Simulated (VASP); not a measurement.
Write the native input for VASP 6.6.1 that does the following.

```yaml
Task: relaxation of cell and atoms
Functional: PBE
Potentials_or_basis: VASP PAW PBE potentials, release 64 (As_d)
Cutoff: 510 eV
k_mesh: 4 × 4 × 4
Occupations: gaussian, width 0.1 eV
Spin: no spin polarisation
Dipole_correction: no
Further_INCAR_settings: ALGO = Normal; EDIFF = 1e-07; IBRION = 2; EDIFFG = -0.04; NSW = 90; ISIF = 3
```

The structure of As lies in POSCAR:

```
As
1.0
    5.3033822514     -3.7483001533      0.0000000000
    5.3033822514      3.7483001533      0.0000000000
   -2.1882141112      0.0000000000      4.4275057156
As
8
Direct
    0.8260000000      0.8260000000      0.1740000000
    0.1740000000      0.1740000000      0.8260000000
    0.2480000000      0.2480000000      0.1860000000
    0.7520000000      0.7520000000      0.8140000000
    0.7691000000      0.3029000000      0.1810000000
    0.6971000000      0.2309000000      0.8190000000
    0.2309000000      0.6971000000      0.8190000000
    0.3029000000      0.7691000000      0.1810000000
```

These files were run (other wordings do the same):

INCAR

```
ALGO = Normal ; EDIFF = 1E-7
EDIFFG = -0.04 ; ENCUT = 510
GGA = PE ; GGA_COMPAT = F
IBRION = 2 ; ISIF = 3
ISMEAR = 0 ; LASPH = T
LCHARG = F ; LREAL = F
LWAVE = F ; NELM = 120
NELMIN = 4 ; NSW = 90
PREC = Accurate ; SIGMA = 0.1
```

KPOINTS

```
k-points
0
Gamma
  4 4 4
```

Potentials or basis: VASP PAW PBE potentials, release 64 (As_d).

Run with:

```console
$ cat potpaw_PBE.64/As_d/POTCAR > POTCAR
$ mpirun -np 1 vasp_std > vasp.out
```

It gave:

* Relaxed volume: 32.24 Å³/atom
* Relaxed cell: a = 7.213 Å, b = 7.213 Å, c = 6.594 Å, α = 115.49°, β = 115.49°, γ = 60.05°
* Space group after relaxing (to 0.1 Å): C2/m (No. 12)
* Pressure after relaxing: 0.0 GPa
* Largest force after relaxing: 0.025 eV/Å
* Band gap on the k mesh: 1.19 eV (least direct gap 1.40 eV)

Caveat: the volume moved by over 15 % at a fixed basis, so the end points are rough; this functional lacks dispersion, which binds layers or chains, so the pressure and a relaxed spacing across them are unreliable.

It took 110 min on 1 thread of Intel(R) Xeon(R) 6975P-C (Granite Rapids) (shared host), peak memory 0.42 GiB.
